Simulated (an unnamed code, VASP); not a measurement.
# Two plane-wave programs on SnW

File INCAR:

```
ALGO = Fast ; EDIFF = 1E-6
ENCUT = 520 ; GGA = PE
ISIF = 2 ; ISMEAR = 0
LASPH = True ; LCHARG = True
LELF = True ; LREAL = False
LVHAR = True ; LWAVE = False
NBANDS = 36 ; NELM = 60
PREC = Accurate ; SIGMA = 0.1
```

Contents of KPOINTS:

```
k-points
0
Gamma
  4 4 4
```

File POSCAR:

```
SnW
1.0
    2.1209154621     -5.3390250662      0.0000000000
    2.1209154621      5.3390250662      0.0000000000
    0.0000000000      0.0000000000      4.0067178937
Sn W
2 2
Direct
    0.8590000000      0.1410000000      0.7500000000
    0.1410000000      0.8590000000      0.2500000000
    0.5740000000      0.4260000000      0.7500000000
    0.4260000000      0.5740000000      0.2500000000
```

Input for the unnamed code:

```yaml
crystal:
  lattice:
    - [2.1209154621, -5.3390250662, 0.0]
    - [2.1209154621, 5.3390250662, 0.0]
    - [0.0, 0.0, 4.0067178937]
  atoms:
    - { symbol: Sn, position: [0.859, 0.141, 0.75] }
    - { symbol: Sn, position: [0.141, 0.859, 0.25] }
    - { symbol: W, position: [0.574, 0.426, 0.75] }
    - { symbol: W, position: [0.426, 0.574, 0.25] }
basis:
  ecutwfc: 420
kpoints:
  mp_grid: { grid: [4, 4, 4] }
hamiltonian:
  xc: pbe
scf:
  occupations: { method: gaussian, width: 0.1 }
  lower_state_search: "off"
output:
  forces: true
  stress: true
  eigenvalues: true
```

Alike in both runs: task single point; functional PBE; k mesh 4 × 4 × 4; occupations gaussian, width 0.1 eV; no spin polarisation.

|  | VASP | unnamed code |
| --- | --- | --- |
| version | VASP 6.6.1 | unnamed code |
| potentials or method | VASP PAW PBE potentials, release 64 (Sn_d, W_sv) | scalar-relativistic, plane waves, PAW |
| plane-wave cutoff (eV) | 520 | 420 |
| valence electrons in the cell | 56 | 56 |

The unnamed code gave:

```
gap on the k mesh at the Fermi level (eV)                     : none
pressure (GPa)                                                : -7.0
traceless stress, the component that is largest in VASP (GPa) : 2.37
rms of the force components (eV/Å)                            : 0.034
```

Question: What did VASP give for the same quantities?

Answer: gap on the k mesh at the Fermi level (eV): none; pressure (GPa): -6.9; traceless stress, the component that is largest in VASP (GPa): 2.44; rms of the force components (eV/Å): 0.035.

Atom by atom the forces differ by 0.019 eV/Å (rms over components). A gap of «none» marks a metal or a gap that the smearing closes. The functional is the same, so the differences come from potentials, cutoffs and numerics.

The k mesh is coarse, so the values compare programs but aren't converged. Neither program's run includes spin-orbit coupling.
